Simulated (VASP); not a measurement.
Write the native input for VASP 6.6.1 that does the following.

* Task: single point
* Functional: PBE
* Potentials or basis: VASP PAW PBE potentials, release 64 (Ga_d, P)
* Cutoff: 500 eV
* k mesh: 12 × 12 × 12
* Occupations: gaussian, width 0.02 eV
* Spin: no spin polarisation
* Dipole correction: no
* Further INCAR settings: ALGO = Normal; EDIFF = 1e-06; NBANDS = 16

The structure of GaP lies in POSCAR:

```
GaP
1.0
    0.0000000000      2.7530578564      2.7530578564
    2.7530578564      0.0000000000      2.7530578564
    2.7530578564      2.7530578564      0.0000000000
Ga P
1 1
Direct
    0.0000000000      0.0000000000      0.0000000000
    0.2500000000      0.2500000000      0.2500000000
```

One way to write it, as run:

INCAR

```
PREC = Accurate
ENCUT = 500
EDIFF = 1E-6
ISMEAR = 0
SIGMA = 0.02
LREAL = F
LASPH = T
NELM = 120
ALGO = Normal
ISIF = 2
LWAVE = F
LCHARG = F
GGA = PE
NBANDS = 16
GGA_COMPAT = F
```

KPOINTS

```
regular mesh
0
Gamma
  12 12 12
```

Potentials or basis: VASP PAW PBE potentials, release 64 (Ga_d, P).

Launch:

```bash
$ cat potpaw_PBE.64/Ga_d/POTCAR potpaw_PBE.64/P/POTCAR > POTCAR
$ mpirun -np 1 vasp_std > vasp.out
```

Results of the run:

```
Pressure               : -0.1 GPa
Band gap on the k mesh : 1.58 eV
```

Wall time 28 s on 1 thread of Intel Xeon 8259CL, on a shared host, peak memory 0.18 GiB.
